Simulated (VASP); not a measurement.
## Cu: single point with PBE

Cu:

```
Cu
1.0
    -1.44716    1.43374    1.36013
     1.44725   -1.43990    1.36668
     1.46384    1.45658   -1.36658
Cu
1
Direct
  0.99823 0.97807 0.02493
```

- Program: VASP 6.6.1
- Task: single point
- Functional: PBE
- Potentials or basis: VASP PAW PBE potentials, release 64 (Cu)
- Cutoff: 590 eV
- k mesh: 1 × 1 × 1
- Occupations: gaussian, width 0.1 eV
- Spin: no spin polarisation
- Dipole correction: no
- Second try: not_converged
- Further INCAR settings: ALGO = All; EDIFF = 1e-06; NBANDS = 12

The pressure is -88.3 GPa and the band gap on the k mesh is zero (an odd number of electrons rules out a gap without spin polarisation).

Stress tensor (GPa, compression positive):
```
-91.22  -1.05  -0.01
 -1.05 -90.42   0.23
 -0.01   0.23 -83.16
```

Levels at points of the mesh, in eV from the Fermi level:
```
           k point  band 3  band 4  band 5  band 6  band 7  band 8  band 9  band 10
(0.00, 0.00, 0.00)   -0.81   -0.72   -0.05   -0.04   28.27   28.82   30.23    32.10
```

Wall time 4.4 s on 4 MPI ranks on AMD EPYC 7R43 64-Core Processor (Zen 3), on a shared host, peak memory 0.06 GiB a rank.

Caveat: the k points lie up to 3.16 Å⁻¹ apart, too coarse for converged energies and pressures of a metal.
